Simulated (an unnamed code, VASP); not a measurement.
# Two plane-wave programs on GeCl2

```
CELL_PARAMETERS angstrom
0.00000 3.30962 3.30962
3.30962 0.00000 3.30962
3.30962 3.30962 0.00000
ATOMIC_POSITIONS crystal
Ge 0.00000 0.00000 0.00000
Cl 0.25000 0.25000 0.25000
Cl 0.75000 0.75000 0.75000
```

Alike in both runs: task single point; functional r2SCAN; k mesh 6 × 6 × 6; occupations gaussian, width 0.02 eV; no spin polarisation.

|  | VASP | unnamed code |
| --- | --- | --- |
| version | VASP 6.6.1 | unnamed code |
| potentials or method | VASP PAW PBE potentials, release 64 (Ge_d, Cl) | scalar-relativistic, plane waves, PAW |
| plane-wave cutoff (eV) | 520 | 500 |
| valence electrons in the cell | 28 | 28 |

```tsv
	VASP	unnamed code	unnamed code less VASP
gap on the k mesh at the Fermi level (eV)	2.94	2.93	-0.008
least direct gap on the mesh (eV)	3.50	3.50	-0.003
pressure (GPa)	-1.1	-0.9	+0.16
```

VASP's potentials were made for PBE, not for r2SCAN. With one functional, cell and mesh, what is left measures potentials, basis and numerics.

Time and hardware:

|  | VASP | unnamed code |
| --- | --- | --- |
| wall time | not given | 13 s |
| run on | 1 core | 1 thread |
| processor | Intel Xeon Platinum 8488C (Sapphire Rapids) | AMD EPYC 9R45 (Zen 5) |
| launch command | `mpirun -np 1 vasp_std > vasp.out` | `dft run input.yaml --threads 1 --pin off --max-ram 2048MiB --backend cpu --events-out ev --progress --plain --runs-dir out` |

Each time is that of a single run on a host shared with other jobs, which can slow it. A time includes anything else that the run computed. The unnamed code was a development build. These times show the scale of the cost.
